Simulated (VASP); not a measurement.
# Cd (P6_3/mmc) in VASP: notebook

Runs on Cd. Level: PBE. Tasks: single point.

All numbers are computed with VASP 6.6.1; they aren't measurements. Logs are shortened: lines on timing, memory, paths and dates and some standing lists are left out, and cuts for length are marked.

## Step 1: The cell of the first run

Symmetry: P6_3/mmc, No. 194, hexagonal system. Conventional cell: a = 2.834 Å, b = 2.834 Å, c = 6.346 Å, α = 90.00°, β = 90.00°, γ = 120.00°. Within 3.7 Å of Cd (site symmetry -6m2) lie 12 Cd at 2.83 to 3.57 Å.

## Step 2: Single point, PBE (biaxial strain in the a-b plane: -6.0 %, then relaxed in part)

INCAR reads:

```
SYSTEM = Cd
  PREC = Accurate
  ENCUT = 630
  EDIFF = 1E-6
  ISMEAR = 0
  SIGMA = 0.1
  LREAL = .FALSE.
  LASPH = .TRUE.
  NELM = 120
  ALGO = Normal
  ISIF = 2
  LWAVE = .FALSE.
  LCHARG = .TRUE.
  GGA = PE
  LELF = .TRUE.
  LVHAR = .TRUE.
  NBANDS = 27
  GGA_COMPAT = .FALSE.
```

KPOINTS reads:

```
regular mesh
0
G
  21 21 10
  0 0 0
```

POSCAR reads:

```
Cd
1.0
    2.8339580311      0.0000000000      0.0000000000
   -1.4169790155      2.4542796482      0.0000000000
    0.0000000000      0.0000000000      6.3459170126
Cd
2
Direct
    0.3333333333      0.6666666667      0.2500000000
    0.6666666667      0.3333333333      0.7500000000
```

Potentials or basis: VASP PAW PBE potentials, release 64 (Cd_sv_GW).

Started as:

```bash
$ cat potpaw_PBE.64/Cd_sv_GW/POTCAR > POTCAR
$ mpirun -np 1 vasp_std > vasp.out
```

OUTCAR:

```text
SYSTEM = Cd
   PREC = Accurate
   ENCUT = 630
   EDIFF = 1E-6
   ISMEAR = 0
   LREAL = .FALSE.
   LASPH = .TRUE.
   NELM = 120
   ISIF = 2
   GGA = PE

 ion  position               nearest neighbor table
   1  0.333  0.667  0.250-
   2  0.667  0.333  0.750-

  LATTYP: Found a hexagonal cell.
 ALAT       =     2.8339580311
 C/A-ratio  =     2.2392417047

  Lattice vectors:

 A1 = (   2.8339580311,   0.0000000000,   0.0000000000)
 A2 = (  -1.4169790155,   2.4542796482,   0.0000000000)
 A3 = (   0.0000000000,   0.0000000000,   6.3459170126)

Analysis of symmetry for initial positions (statically):
=====================================================================
 Subroutine PRICEL returns:
 Original cell was already a primitive cell.

 Routine SETGRP: Setting up the symmetry group for a
 hexagonal supercell.

 Subroutine GETGRP returns: Found 24 space group operations
 (whereof 12 operations were pure point group operations)
 out of a pool of 24 trial point group operations.

The static configuration has the point symmetry D_3d.
 The point group associated with its full space group is D_6h.

Analysis of symmetry for dynamics (positions and initial velocities):
=====================================================================
 Subroutine PRICEL returns:
 Original cell was already a primitive cell.

 Routine SETGRP: Setting up the symmetry group for a
 hexagonal supercell.

 Subroutine GETGRP returns: Found 24 space group operations
 (whereof 12 operations were pure point group operations)
 out of a pool of 24 trial point group operations.

The dynamic configuration has the point symmetry D_3d.
 The point group associated with its full space group is D_6h.

 Subroutine INISYM returns: Found 24 space group operations
 (whereof 12 operations are pure point group operations),
 and found     1 'primitive' translations

----------------------------------------------------------------------------------------

                                     Primitive cell

  volume of cell :      44.1379

  direct lattice vectors                    reciprocal lattice vectors
     2.833958031  0.000000000  0.000000000     0.352863377  0.203725765  0.000000000
    -1.416979015  2.454279648  0.000000000     0.000000000  0.407451531  0.000000000
     0.000000000  0.000000000  6.345917013     0.000000000  0.000000000  0.157581638

  length of vectors
     2.833958031  2.833958031  6.345917013     0.407451531  0.407451531  0.157581638

  position of ions in fractional coordinates (direct lattice)
     0.333333333  0.666666667  0.250000000
[... 77 lines left out ...]
   NELM   =    120;   NELMIN=  2; NELMDL= -5     # of ELM steps
   EDIFF  = 0.1E-05   stopping-criterion for ELM
   LREAL  =      F    real-space projection
   EDIFFG = 0.1E-04   stopping-criterion for IOM
   NSW    =      0    number of steps for IOM
   IBRION =     -1    ionic relax: 0-MD 1-quasi-New 2-CG
   NFREE  =      0    steps in history (QN), initial steepest desc. (CG)
   ISIF   =      2    stress and relaxation
   ISYM   =      2    0-nonsym 1-usesym 2-fastsym
   POTIM  = 0.5000    time-step for ionic-motion
   TEBEG  =    0.0;   TEEND  =   0.0 temperature during run
   PSTRESS=    0.0 pullay stress
   NELECT =      40.0000    total number of electrons
   NUPDOWN=      -1.0000    fix difference up-down
   EMIN   =  10.00;   EMAX   =-10.00  energy-range for DOS
   EFERMI =   0.00;   METHOD = LEGACY
   ISMEAR =     0;   SIGMA  =   0.10  broadening in eV -4-tet -1-fermi 0-gaus
   EFERMI_NEDOS =   21; number of points for ismear=-14 and -15
   IALGO  =     38    algorithm
   IMIX   =      4    mixing-type and parameters
     AMIX     =   0.40;   BMIX     =  1.00
     AMIX_MAG =   1.60;   BMIX_MAG =  1.00
  volume/ion in A,a.u.               =      22.07       148.93
  Fermi-wavevector in a.u.,A,eV,Ry     =   1.584252  2.993802 34.148634  2.509854
  Thomas-Fermi vector in A             =   2.683898
   LORBIT       =      0    0 simple, 1 ext, 2 COOP (PROOUT), +10 PAW based schemes
   GGA     = PE    functional components
   LHFCALC =     F    Hartree Fock is set to
   AEXX    =    0.0000 exact exchange contribution
   IVDW    =     0    specifies the selected vdW correction
   LEPSILON=     F    determine dielectric tensor
   LRPA    =     F    only Hartree local field effects (RPA)
 non-spin polarized calculation
 Gauss-broadening in eV      SIGMA  =   0.10
  energy-cutoff  :      630.00
  volume of cell :       44.14
 maximum number of plane-waves:      1603
 NGX is ok and might be reduce to    24

 number of electron      40.0000013 magnetization

 Free energy of the ion-electron system (eV)
  ---------------------------------------------------
  ext. energy  EPLUGINS =         0.00000000
  ---------------------------------------------------
  free energy    TOTEN  =        -1.44017363 eV

  energy without entropy =       -1.43709913  energy(sigma->0) =       -1.43863638

 E-fermi :   6.2604     XC(G=0): -11.0970

 val. band max:        6.2554353687   @ k =   0.3810   0.1905   0.4000
 cond. band min:       6.2656384506   @ k =   0.2857   0.0476   0.0000
 fundamental gap:      0.0102030819
 Fermi energy:         6.2603705321

 k-point     1 :       0.0000    0.0000    0.0000
  band No.  band energies     occupation
      1     -96.9320      2.00000
      2     -96.9318      2.00000
      3     -57.9683      2.00000
      4     -57.9620      2.00000
      5     -57.9221      2.00000
      6     -57.9221      2.00000
[... 709 lines left out ...]
     26      18.6047      0.00000
     27      18.8262      0.00000

 [... further k-points ...]

------------------------ aborting loop because EDIFF is reached ----------------------------------------

  FORCE on cell =-STRESS in cart. coord.  units (eV):
  Direction    XX          YY          ZZ          XY          YZ          ZX
  --------------------------------------------------------------------------------------
  -------------------------------------------------------------------------------------
  Total        2.6225908      2.6225908     -0.0701259      0.0000000     -0.0000000     -0.0000000
  in kB       95.1983162     95.1983162     -2.5455229      0.0000000     -0.0000000     -0.0000000
  external PRESSURE =      62.6170365 kB  Pullay stress =       0.0000000 kB

 VOLUME and BASIS-vectors are now :
 -----------------------------------------------------------------------------
  energy-cutoff  :      630.00
  volume of cell :       44.14
      direct lattice vectors                 reciprocal lattice vectors
     2.833958031  0.000000000  0.000000000     0.352863377  0.203725765  0.000000000
    -1.416979015  2.454279648  0.000000000     0.000000000  0.407451531  0.000000000
     0.000000000  0.000000000  6.345917013     0.000000000  0.000000000  0.157581638

 POSITION                                       TOTAL-FORCE (eV/Angst)
 -----------------------------------------------------------------------------------
     -0.00000      1.63619      1.58648         0.000000     -0.000000      0.000000
      1.41698      0.81809      4.75944        -0.000000      0.000000     -0.000000
 -----------------------------------------------------------------------------------
    total drift:                               -0.000000      0.000000     -0.000000

  FREE ENERGIE OF THE ION-ELECTRON SYSTEM (eV)
  ---------------------------------------------------
  free  energy   TOTEN  =        -1.4401736342 eV

  energy  without entropy=       -1.4370991282  energy(sigma->0) =       -1.43863638
```

Run time: 6.5 min. Hardware: 1 thread of Intel Xeon Platinum 8259CL at 2.50GHz (Skylake/Cascade Lake), shared host; peak memory 0.52 GiB.

Results:

| Quantity | Value |
| --- | --- |
| Free energy | -1.4402 eV |
| Pressure | 6.3 GPa |
| Band gap on the k mesh | zero (bands 20 and 21 overlap by 5.23 eV) |

Caveat: the cell differs from its parent crystal (biaxial strain in the a-b plane: -6.0 %, then relaxed in part); the stress differs along the axes, from -0 to 10 GPa.

## Step 3: Single point, PBE

This run uses another cell than the first one, of 22.94 Å³/atom.

INCAR reads:

```
PREC     = Accurate       # precision mode
ENCUT    = 500            # plane-wave cutoff, eV
EDIFF    = 1E-6           # SCF threshold, eV
ISMEAR   = 0              # smearing method
SIGMA    = 0.15           # smearing width, eV
LREAL    = False          # projectors in reciprocal space
LASPH    = True           # aspherical terms in the spheres
NELM     = 120            # most SCF steps
ALGO     = Normal         # electronic algorithm
ISIF     = 2              # what is computed and relaxed
LWAVE    = False          # write WAVECAR
LCHARG   = True           # write CHGCAR
GGA      = PE             # functional
LELF     = True           # ELF
LVHAR    = True         
NBANDS   = 19             # bands
GGA_COMPAT= False
```

KPOINTS reads:

```
Automatic mesh
0
Gamma
  12 12 6
```

POSCAR reads:

```
Cd
1.0
    3.0148489692      0.0000000000      0.0000000000
   -1.5074244846      2.6109357959      0.0000000000
    0.0000000000      0.0000000000      5.8276450431
Cd
2
Direct
    0.3333333333      0.6666666667      0.2500000000
    0.6666666667      0.3333333333      0.7500000000
```

Potentials or basis: VASP PAW PBE potentials, release 64 (Cd).

Started as:

```bash
$ cat potpaw_PBE.64/Cd/POTCAR > POTCAR
$ mpirun -np 1 vasp_std > vasp.out
```

It took 31 s on 1 thread of Intel Xeon Platinum 8259CL at 2.50GHz (Skylake/Cascade Lake), shared host; peak memory 0.2 GiB.

The run converged. Its results:

* Free energy: -1.5024 eV
* Pressure: 0.3 GPa
* Band gap on the k mesh: zero (bands 12 and 13 overlap by 3.99 eV)

Stress tensor (GPa, compression positive):
```
-0.12  0.00  0.00
 0.00 -0.12  0.00
 0.00  0.00  1.08
```

Levels at points of the mesh, in eV from the Fermi level:
```
           k point  band 8  band 9  band 10  band 11  band 12  band 13  band 14  band 15  band 16  band 17
(0.00, 0.00, 0.00)   -8.68   -8.49    -8.49    -8.49    -3.36    -2.89     9.54    13.66    14.37    14.59
(0.50, 0.00, 0.00)   -8.51   -8.22    -8.20    -2.15    -1.76     1.71     2.72     2.95     5.01     8.34
(0.00, 0.00, 0.50)   -8.57   -8.57    -8.57    -7.13    -7.13     3.14     3.14    14.68    14.68    15.47
(0.50, 0.00, 0.50)   -8.50   -8.21    -8.21    -1.39    -1.39    -0.02    -0.02     7.52     7.52     9.79
```

The gap in the log of VASP goes by the Fermi energy; the results here count the filled bands.